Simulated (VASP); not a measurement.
A run of VASP 6.6.1:

INCAR

```
SYSTEM = Si4Ni2Cl
PREC = Accurate
ENCUT = 520
EDIFF = 1E-6
ISMEAR = 0
SIGMA = 0.1
LREAL = .False.
LASPH = .True.
NELM = 60
ALGO = Normal
ISIF = 2
LWAVE = .False.
LCHARG = .False.
LDIPOL = .True.
IDIPOL = 3
DIPOL = 0.5 0.5 0.322
GGA = PE
IVDW = 12
NBANDS = 30
```

Contents of KPOINTS:

```
Automatic mesh
0
Gamma
  9 9 1
  0 0 0
```

Contents of POSCAR:

```
Si4Ni2Cl
1.0
    3.8050033500      0.0000000000      0.0000000000
   -1.9025016750      3.2952295626      0.0000000000
    0.0000000000      0.0000000000     21.9577179380
Si Ni Cl
4 2 1
Direct
    0.0000000000      0.0000000000      0.1821682932
    0.3333333333      0.6666666667      0.2529127174
    0.6666666667      0.3333333333      0.3239192436
    0.0000000000      0.0000000000      0.3897362177
    0.6666666667      0.3333333333      0.2175405053
    0.3333333333      0.6666666667      0.3579573843
    0.0000000000      0.0000000000      0.5309166449
```

Potentials or basis: VASP PAW PBE potentials, release 64 (Si, Ni, Cl).

Command:

```console
$ cat potpaw_PBE.64/Si/POTCAR potpaw_PBE.64/Ni/POTCAR potpaw_PBE.64/Cl/POTCAR > POTCAR
$ mpirun -np 1 vasp_std > vasp.out
```

Hardware: 1 thread of Intel(R) Xeon(R) 6975P-C (Granite Rapids), with other jobs on the host.

Q: How long does it take, and how much memory?

A: It took 3.2 min on 1 thread of Intel(R) Xeon(R) 6975P-C (Granite Rapids) (shared host), peak memory 0.41 GiB. Counts: scf iterations 34, k points 12.
